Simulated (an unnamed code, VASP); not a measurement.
## One calculation of CsI, two programs

The input INCAR:

```
PREC     = Accurate       # precision mode
ENCUT    = 500            # plane-wave cutoff, eV
EDIFF    = 1E-6           # SCF threshold, eV
ISMEAR   = -1             # smearing method
SIGMA    = 0.05           # smearing width, eV
LREAL    = False          # projectors in reciprocal space
LASPH    = True           # aspherical terms in the spheres
NELM     = 120            # most SCF steps
ALGO     = Normal         # electronic algorithm
ISIF     = 2              # what is computed and relaxed
LWAVE    = False          # write WAVECAR
LCHARG   = False          # write CHGCAR
GGA      = RP             # functional
IVDW     = 12             # dispersion correction
NBANDS   = 15             # bands
GGA_COMPAT= False
```

KPOINTS

```
regular mesh
0
Gamma
  6 6 6
```

POSCAR

```
CsI
1.0
    4.5049802719      0.0000000000      0.0000000000
    0.0000000000      4.5049802719      0.0000000000
    0.0000000000      0.0000000000      4.5049802719
Cs I
1 1
Direct
    0.0000000000      0.0000000000      0.0000000000
    0.5000000000      0.5000000000      0.5000000000
```

Contents of input.yaml:

```yaml
crystal:
  lattice:
    - [4.5049802719, 0.0, 0.0]
    - [0.0, 4.5049802719, 0.0]
    - [0.0, 0.0, 4.5049802719]
  atoms:
    - { symbol: Cs, position: [0.0, 0.0, 0.0] }
    - { symbol: I, position: [0.5, 0.5, 0.5] }
hamiltonian:
  xc: rpbe
  pseudopotentials: { kind: paw }
  dispersion: d3bj
kpoints:
  mp_grid: { grid: [6, 6, 6] }
scf:
  occupations: { method: fermi_dirac, width: 0.05 }
output:
  forces: true
  stress: true
  eigenvalues: true
  write_density: true
  write_potential: true
  elf: true
  volumetric_format: npy
```

Alike in both runs: task single point; functional RPBE; dispersion D3(BJ); k mesh 6 × 6 × 6; occupations fermi-dirac, width 0.05 eV; no spin polarisation.

|  | VASP | unnamed code |
| --- | --- | --- |
| version | VASP 6.6.1 | unnamed code |
| potentials or method | VASP PAW PBE potentials, release 64 (Cs_sv, I) | unnamed-code PAW |
| plane-wave cutoff (eV) | 500 | 420 |
| valence electrons in the cell | 16 | 26 |

|  | VASP | unnamed code | unnamed code less VASP |
| --- | --- | --- | --- |
| gap on the k mesh at the Fermi level (eV) | 4.29 | 4.31 | +0.017 |
| least direct gap on the mesh (eV) | 4.37 | 4.39 | +0.013 |
| pressure (GPa) | -6.2 | -6.3 | -0.04 |

VASP's potentials were made for PBE, not for RPBE. VASP's potentials hold 16 valence electrons a cell and the unnamed code's 26, so a difference there can come from the potentials and not from the codes.

Spin-orbit coupling is off throughout.

Run times:

|  | VASP | unnamed code |
| --- | --- | --- |
| wall time | not given | 1.3 s |
| run on | 1 core | 2 threads |
| processor | Intel Xeon 6975P-C (Granite Rapids) | Arm Neoverse V2 |
| launch command | `mpirun -np 1 vasp_std > vasp.out` | `dft run input.yaml --threads 2 --pin off --max-ram 5120MiB --backend cpu --events-out ev --progress --plain --runs-dir out` |

Each run was timed once on a host shared with other jobs, which can slow it. A run may also have computed things that aren't shown. The unnamed code was a development build.
